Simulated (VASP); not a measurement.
# ClH in VASP: settings compared, part 2 of 2

VASP 6.6.1. The steps go on from the part before.

### Step 6. Single point, RPBE

The input, INCAR:

```
SYSTEM = HCl
PREC = Accurate
ENCUT = 400
EDIFF = 1E-6
ISMEAR = 0
SIGMA = 0.005
LREAL = .False.
LASPH = .True.
NELM = 120
ALGO = Normal
ISIF = 2
LWAVE = .False.
LCHARG = .True.
GGA = RP
LELF = .True.
LVHAR = .True.
NBANDS = 11
GGA_COMPAT = .False.
NELMDL = -8
```

The input, KPOINTS:

```
Automatic mesh
0
Gamma
  1 1 1
  0 0 0
```

The input, POSCAR:

```
HCl
1.0
   11.7297382172      0.0000000000      0.0000000000
    0.0000000000     12.2297382172      0.0000000000
    0.0000000000      0.0000000000     12.7297382172
Cl H
1 1
Direct
    0.5169033900      0.5579457300      0.4939286100
    0.4933396700      0.4557938500      0.5060748300
```

Potentials or basis: VASP PAW PBE potentials, release 64 (Cl, H).

Started as:

```sh
cat potpaw_PBE.64/Cl/POTCAR potpaw_PBE.64/H/POTCAR > POTCAR
mpirun -np 1 vasp_gam > vasp.out
```

OUTCAR:

```text
SYSTEM = HCl
   PREC = Accurate
   ENCUT = 400
   EDIFF = 1E-6
   ISMEAR = 0
   LREAL = .False.
   LASPH = .True.
   NELM = 120
   ISIF = 2
   GGA = RP
   NELMDL = -8

 ion  position               nearest neighbor table
   1  0.517  0.558  0.494-   2 1.29
   2  0.493  0.456  0.506-   1 1.29

  LATTYP: Found a simple orthorhombic cell.
 ALAT       =    11.7297382172
 B/A-ratio  =     1.0426266973
 C/A-ratio  =     1.0852533945

  Lattice vectors:

 A1 = (  11.7297382172,   0.0000000000,   0.0000000000)
 A2 = (   0.0000000000,  12.2297382172,   0.0000000000)
 A3 = (   0.0000000000,   0.0000000000,  12.7297382172)

Analysis of symmetry for initial positions (statically):
=====================================================================
 Subroutine PRICEL returns:
 Original cell was already a primitive cell.

 Routine SETGRP: Setting up the symmetry group for a
 simple orthorhombic supercell.

 Subroutine GETGRP returns: Found  1 space group operations
 (whereof  1 operations were pure point group operations)
 out of a pool of  8 trial point group operations.

The static configuration has the point symmetry C_1 .

Analysis of symmetry for dynamics (positions and initial velocities):
=====================================================================
 Subroutine PRICEL returns:
 Original cell was already a primitive cell.

 Routine SETGRP: Setting up the symmetry group for a
 simple orthorhombic supercell.

 Subroutine GETGRP returns: Found  1 space group operations
 (whereof  1 operations were pure point group operations)
 out of a pool of  8 trial point group operations.

The dynamic configuration has the point symmetry C_1 .

 Subroutine INISYM returns: Found  1 space group operations
 (whereof  1 operations are pure point group operations),
 and found     1 'primitive' translations

[... 86 lines left out ...]
   EFERMI_NEDOS =   21; number of points for ismear=-14 and -15
   IALGO  =     38    algorithm
   IMIX   =      4    mixing-type and parameters
     AMIX     =   0.40;   BMIX     =  1.00
     AMIX_MAG =   1.60;   BMIX_MAG =  1.00
  volume/ion in A,a.u.               =     913.05      6161.57
  Fermi-wavevector in a.u.,A,eV,Ry     =   0.267874  0.506208  0.976303  0.071756
  Thomas-Fermi vector in A             =   1.103618
   LORBIT       =      0    0 simple, 1 ext, 2 COOP (PROOUT), +10 PAW based schemes
   GGA     = RP    functional components
   LHFCALC =     F    Hartree Fock is set to
   AEXX    =    0.0000 exact exchange contribution
   IVDW    =     0    specifies the selected vdW correction
   LEPSILON=     F    determine dielectric tensor
   LRPA    =     F    only Hartree local field effects (RPA)
 non-spin polarized calculation
 Gauss-broadening in eV      SIGMA  =   0.01
  energy-cutoff  :      400.00
  volume of cell :     1826.10
 maximum number of plane-waves:     16579
 NGX is ok and might be reduce to    80

 number of electron       7.9999996 magnetization

 Free energy of the ion-electron system (eV)
  ---------------------------------------------------
  ext. energy  EPLUGINS =         0.00000000
  ---------------------------------------------------
  free energy    TOTEN  =        -6.10650420 eV

  energy without entropy =       -6.10650420  energy(sigma->0) =       -6.10650420

 E-fermi :  -7.8514     XC(G=0):  -0.4145

 val. band max:       -7.8963389038   @ k =   0.0000   0.0000   0.0000
 cond. band min:      -1.1319638890   @ k =   0.0000   0.0000   0.0000
 fundamental gap:      6.7643750148
 Fermi energy:        -7.8513694395

 k-point     1 :       0.0000    0.0000    0.0000
  band No.  band energies     occupation
      1     -21.0650      2.00000
      2     -11.6212      2.00000
      3      -7.8964      2.00000
      4      -7.8963      2.00000
      5      -1.1320      0.00000
      6       0.0549      0.00000
      7       0.6763      0.00000
      8       0.6884      0.00000
      9       0.7531      0.00000
     10       0.8043      0.00000
     11       0.9272      0.00000

------------------------ aborting loop because EDIFF is reached ----------------------------------------

  FORCE on cell =-STRESS in cart. coord.  units (eV):
  Direction    XX          YY          ZZ          XY          YZ          ZX
  --------------------------------------------------------------------------------------
  -------------------------------------------------------------------------------------
  Total       -0.0779008     -0.1936573     -0.0741381     -0.0257628      0.0144480      0.0031454
  in kB       -0.0683483     -0.1699102     -0.0650470     -0.0226036      0.0126764      0.0027597
  external PRESSURE =      -0.1011018 kB  Pullay stress =       0.0000000 kB

 VOLUME and BASIS-vectors are now :
 -----------------------------------------------------------------------------
  energy-cutoff  :      400.00
  volume of cell :     1826.10
      direct lattice vectors                 reciprocal lattice vectors
    11.729738217  0.000000000  0.000000000     0.085253395  0.000000000  0.000000000
     0.000000000 12.229738217  0.000000000     0.000000000  0.081767899  0.000000000
     0.000000000  0.000000000 12.729738217     0.000000000  0.000000000  0.078556211

 POSITION                                       TOTAL-FORCE (eV/Angst)
 -----------------------------------------------------------------------------------
      6.06314      6.82353      6.28758        -0.018557     -0.086398      0.010464
      5.78675      5.57424      6.44220         0.018557      0.086398     -0.010464
 -----------------------------------------------------------------------------------
    total drift:                                0.000502      0.000532     -0.000020

  FREE ENERGIE OF THE ION-ELECTRON SYSTEM (eV)
  ---------------------------------------------------
  free  energy   TOTEN  =        -6.1065041953 eV

  energy  without entropy=       -6.1065041953  energy(sigma->0) =       -6.10650420
```

OSZICAR:

```text
N       E                     dE             d eps       ncg     rms          rms(c)
DAV:   1     0.587963985536E+02    0.58796E+02   -0.13618E+03    30   0.280E+02
DAV:   2     0.224795186445E+02   -0.36317E+02   -0.36181E+02    22   0.564E+01
DAV:   3    -0.406889032849E+01   -0.26548E+02   -0.26420E+02    36   0.432E+01
[... 16 lines left out ...]
DAV:  20    -0.610646998614E+01   -0.46628E-04   -0.17056E-06    22   0.524E-03    0.163E-03
DAV:  21    -0.610649334143E+01   -0.23355E-04   -0.52347E-07    22   0.291E-03    0.194E-03
DAV:  22    -0.610650006187E+01   -0.67204E-05   -0.20074E-07    22   0.164E-03    0.652E-04
DAV:  23    -0.610650369728E+01   -0.36354E-05   -0.82986E-08    33   0.105E-03    0.453E-04
DAV:  24    -0.610650419533E+01   -0.49805E-06   -0.14516E-09    36   0.242E-04
   1 F= -.61065042E+01 E0= -.61065042E+01  d E =-.392190E-37
```

stdout:

```text
POSCAR found type information on POSCAR ClH
 POSCAR found :  2 types and       2 ions
 scaLAPACK will be used
 -----------------------------------------------------------------------------
|                                                                             |
|                                                                             |
|     You enforced a specific xc type in the INCAR file but a different       |
|     I HOPE YOU KNOW WHAT YOU ARE DOING!                                     |
|                                                                             |
 -----------------------------------------------------------------------------

 LDA part: xc-table for (Slater+PW92), standard interpolation
 POSCAR, INCAR and KPOINTS ok, starting setup
 FFT: planning ... GRIDC
 FFT: planning ... GRID_SOFT
 FFT: planning ... GRID
 WAVECAR not read
 entering main loop
```

It took 1.7 min on 1 thread of Intel Xeon 8481C, shared host; peak memory 0.87 GiB.

What came out:

- Free energy: -6.1065 eV
- Largest force: 0.089 eV/Å
- Gap between the frontier levels: 6.76 eV

Forces on the atoms (eV/Å):
```
Cl  -0.019 -0.086  0.010
H    0.019  0.086 -0.010
```

Levels at points of the mesh, in eV from the valence-band top:
```tsv
k point	band 1	band 2	band 3	band 4	band 5	band 6	band 7	band 8	band 9
(0.00, 0.00, 0.00)	-13.17	-3.72	0.00	0.00	6.76	7.95	8.57	8.58	8.65
```

Caveat: the PAW data sets were made with another functional, which shifts forces and pressure a little.

### Step 7. Single point, r2SCAN

POSCAR is that of step 6.

The input, INCAR.step1:

```
SYSTEM = HCl
ALGO     = Normal         ! electronic algorithm
EDIFF    = 1E-5           ! SCF threshold, eV
ENCUT    = 440            ! plane-wave cutoff, eV
GGA      = PE             ! functional
GGA_COMPAT= .False.      
ISMEAR   = 0              ! smearing method
LASPH    = .True.         ! aspherical terms in the spheres
LCHARG   = .False.        ! write CHGCAR
LREAL    = .False.        ! projectors in reciprocal space
LWAVE    = .True.         ! write WAVECAR
NBANDS   = 11             ! bands
NELM     = 120            ! most SCF steps
NELMDL   = -8           
PREC     = Accurate       ! precision mode
SIGMA    = 0.005          ! smearing width, eV
```

The input, INCAR.step2:

```
SYSTEM = HCl
ALGO     = Normal         ! electronic algorithm
EDIFF    = 1E-6           ! SCF threshold, eV
ENCUT    = 440            ! plane-wave cutoff, eV
GGA_COMPAT= .False.      
ISIF     = 2              ! what is computed and relaxed
ISMEAR   = 0              ! smearing method
ISTART   = 1            
LASPH    = .True.         ! aspherical terms in the spheres
LCHARG   = .False.        ! write CHGCAR
LMIXTAU  = .True.       
LREAL    = .False.        ! projectors in reciprocal space
LWAVE    = .False.        ! write WAVECAR
METAGGA  = R2SCAN         ! meta-GGA
NBANDS   = 11             ! bands
NELM     = 120            ! most SCF steps
PREC     = Accurate       ! precision mode
SIGMA    = 0.005          ! smearing width, eV
```

The input, KPOINTS:

```
k-points
0
Gamma
  1 1 1
  0 0 0
```

Started as:

```sh
cat potpaw_PBE.64/Cl/POTCAR potpaw_PBE.64/H/POTCAR > POTCAR
cp INCAR.step1 INCAR
mpirun -np 1 vasp_gam > vasp.out
cp INCAR.step2 INCAR
mpirun -np 1 vasp_gam > vasp.out
```

It took 4 min on 1 thread of Intel Xeon 8481C, shared host; peak memory 1.2 GiB.

Results (log left out):

- Free energy: -10.4641 eV
- Largest force: 0.382 eV/Å
- Gap between the frontier levels: 7.75 eV

Forces on the atoms (eV/Å):
```
Cl  -0.081 -0.370  0.046
H    0.081  0.370 -0.046
```

Levels at points of the mesh, in eV from the valence-band top:
| k point | band 1 | band 2 | band 3 | band 4 | band 5 | band 6 | band 7 | band 8 | band 9 |
| --- | --- | --- | --- | --- | --- | --- | --- | --- | --- |
| (0.00, 0.00, 0.00) | -13.75 | -3.82 | 0.00 | 0.00 | 7.75 | 8.50 | 9.23 | 9.29 | 9.31 |

Caveat: the PAW data sets were made with another functional, which shifts forces and pressure a little.

### Step 8. The runs side by side

| task | level | potentials or basis | cell | cutoff (eV) | gap on the mesh (eV) | largest force (eV/Å) |
| --- | --- | --- | --- | --- | --- | --- |
| single point | LDA | VASP PAW LDA potentials, release 64 (Cl, H) | as given, atomic positions A | 400 | 6.89 | 0.02 |
| single point | PBE | VASP PAW PBE potentials, release 64 (Cl, H) | as given, atomic positions A | 400 | 6.84 | 0.09 |
| single point | PBEsol | VASP PAW PBE potentials, release 64 (Cl, H) | as given, atomic positions A | 400 | 6.89 | 0.01 |
| relaxation of the atoms | PBE+D3(BJ) | VASP PAW PBE potentials, release 64 (Cl, H) | atoms relaxed, atomic positions B | 450 | 6.86 | - |
| single point | RPBE | VASP PAW PBE potentials, release 64 (Cl, H) | as given, atomic positions A | 400 | 6.76 | 0.09 |
| single point | r2SCAN | VASP PAW PBE potentials, release 64 (Cl, H) | as given, atomic positions A | 440 | 7.75 | 0.38 |

Alike in all rows: no spin polarisation; k mesh 1 × 1 × 1; smearing gaussian 0.005 eV.

Caveats: the PAW data sets were made with another functional, which shifts forces and pressure a little (at least some runs).

Total energies depend on the potentials used, so only differences within one code and one set of settings carry meaning.
